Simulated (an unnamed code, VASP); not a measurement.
## BAs: VASP beside the unnamed code

The input INCAR:

```
PREC = Accurate ; ENCUT = 600
EDIFF = 1E-6 ; ISMEAR = 0
SIGMA = 0.1 ; LREAL = False
LASPH = True ; NELM = 100
ALGO = Normal ; ISIF = 3
LWAVE = False ; LCHARG = False
GGA = PE ; IBRION = 2
NSW = 90 ; EDIFFG = -0.04
```

File KPOINTS:

```
regular mesh
0
Gamma
  6 6 6
```

Contents of POSCAR:

```
BAs
1.0
    3.1815970400      0.0000000000      0.0000000000
    0.0000000000      3.1815970400      0.0000000000
    0.0000000000      0.0000000000      3.1815970400
B As
1 1
Direct
    0.5000000000      0.5000000000      0.5000000000
    0.0000000000      0.0000000000      0.0000000000
```

Input for the unnamed code:

```yaml
crystal:
  lattice:
    - [3.18159704, 0.0, 0.0]
    - [0.0, 3.18159704, 0.0]
    - [0.0, 0.0, 3.18159704]
  atoms:
    - { symbol: B, position: [0.5, 0.5, 0.5] }
    - { symbol: As, position: [0.0, 0.0, 0.0] }
basis:
  ecutwfc: 420
kpoints:
  mp_grid: { grid: [6, 6, 6] }
hamiltonian:
  xc: pbe
scf:
  occupations: { method: gaussian, width: 0.1 }
  lower_state_search: "off"
output:
  forces: true
  stress: true
  eigenvalues: true
relax:
  adjacent_minimum: "off"
  f_tol: 0.04
  max_steps: 70
  cell: { stress_tol: 0.4 }
```

Alike in both runs: task relaxation of cell and atoms; functional PBE; k mesh 6 × 6 × 6; occupations gaussian, width 0.1 eV; no spin polarisation.

|  | VASP | unnamed code |
| --- | --- | --- |
| version | VASP 6.6.1 | unnamed code |
| potentials or method | VASP PAW PBE potentials, release 64 (B, As), cutoff 600 eV | scalar-relativistic, plane waves, PAW |
| valence electrons in the cell | 8 | 18 |

The unnamed code gave:

- gap on the k mesh at the Fermi level, each at its own relaxed structure (eV): none
- relaxed volume (Å³/atom): 12.81
- relaxed cell length with the largest relative difference (Å): 2.948

**Question.** Which values does VASP return?

**Answer.** gap on the k mesh at the Fermi level, each at its own relaxed structure (eV): none; relaxed volume (Å³/atom): 12.80; relaxed cell length with the largest relative difference (Å): 2.947.

A gap of «none» marks a metal or a gap that the smearing closes. VASP's potentials hold 8 valence electrons a cell and the unnamed code's 18, so a difference there can come from the potentials and not from the codes.

Noted on VASP's run: the volume moved by over 15 %; too few bands were computed for a metal, which touches its energy and stress.

Cost of the runs:

- unnamed code: 23 s of wall time on 1 thread of an Intel Xeon at 2.5 GHz (Skylake/Cascade Lake), started by `dft run input.yaml --threads 1 --pin off --max-ram 2560MiB --backend cpu --events-out ev --progress --plain --runs-dir out`.

Each run was timed once on a host shared with other jobs, which can slow it. The unnamed code's time covers its whole relaxation, of 5 steps. The unnamed code was a development build. These times show the scale of the cost.
